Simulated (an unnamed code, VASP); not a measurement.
**Two plane-wave programs on InW**

INCAR

```
SYSTEM = InW
PREC     = Accurate       ! precision mode
ENCUT    = 600            ! plane-wave cutoff, eV
EDIFF    = 1E-6           ! SCF threshold, eV
ISMEAR   = 0              ! smearing method
SIGMA    = 0.1            ! smearing width, eV
LREAL    = .FALSE.        ! projectors in reciprocal space
LASPH    = .TRUE.         ! aspherical terms in the spheres
NELM     = 80             ! most SCF steps
ALGO     = Normal         ! electronic algorithm
ISIF     = 3              ! what is computed and relaxed
LWAVE    = .FALSE.        ! write WAVECAR
LCHARG   = .FALSE.        ! write CHGCAR
GGA      = PE             ! functional
IBRION   = 2              ! ionic algorithm
NSW      = 90             ! ionic steps
EDIFFG   = -0.04          ! ionic threshold
```

KPOINTS

```
Automatic mesh
0
G
  6 6 6
  0 0 0
```

Contents of POSCAR:

```
InW
1.0
    0.0000000000      2.8218705958      2.8218705958
    2.8218705958      0.0000000000      2.8218705958
    2.8218705958      2.8218705958      0.0000000000
In W
1 1
Direct
    0.0000000000      0.0000000000      0.0000000000
    0.7500000000      0.7500000000      0.7500000000
```

Input for the unnamed code:

```yaml
crystal:
  lattice:
    - [0.0, 2.8218705958, 2.8218705958]
    - [2.8218705958, 0.0, 2.8218705958]
    - [2.8218705958, 2.8218705958, 0.0]
  atoms:
    - { symbol: In, position: [0.0, 0.0, 0.0] }
    - { symbol: W, position: [0.75, 0.75, 0.75] }
basis:
  ecutwfc: 420
kpoints:
  mp_grid: { grid: [6, 6, 6] }
hamiltonian:
  xc: pbe
scf:
  occupations: { method: gaussian, width: 0.1 }
  lower_state_search: "off"
output:
  forces: true
  stress: true
  eigenvalues: true
relax:
  adjacent_minimum: "off"
  f_tol: 0.04
  max_steps: 70
  cell: { stress_tol: 0.4 }
```

Alike in both runs: task relaxation of cell and atoms; functional PBE; k mesh 6 × 6 × 6; occupations gaussian, width 0.1 eV; no spin polarisation.

|  | VASP | unnamed code |
| --- | --- | --- |
| version | VASP 6.6.1 | unnamed code |
| potentials or method | VASP PAW PBE potentials, release 64 (In_d, W_sv), cutoff 600 eV | scalar-relativistic, plane waves, PAW |
| valence electrons in the cell | 27 | 27 |

VASP gave:

```
gap on the k mesh at the Fermi level, each at its own relaxed structure (eV) : none
relaxed volume (Å³/atom)                                                     : 29.71
relaxed cell length with the largest relative difference (Å)                 : 4.380
```

Question: Which values does the unnamed code return?

Answer: gap on the k mesh at the Fermi level, each at its own relaxed structure (eV): none; relaxed volume (Å³/atom): 29.66; relaxed cell length with the largest relative difference (Å): 4.378.

A gap of «none» marks a metal or a gap that the smearing closes.

Spin-orbit coupling is off throughout. Noted on VASP's run: the volume moved by over 15 %.

How long it took:

- unnamed code: 17 s of wall time on 1 thread of an Intel Xeon Platinum 8259CL (Skylake/Cascade Lake), started by `dft run input.yaml --threads 1 --pin off --max-ram 2560MiB --backend cpu --events-out ev --progress --plain --runs-dir out`.

Each run was timed once on a shared host, so it is rough. The unnamed code's time covers its whole relaxation, of 6 steps. The unnamed code was a development build. These times show the scale of the cost.
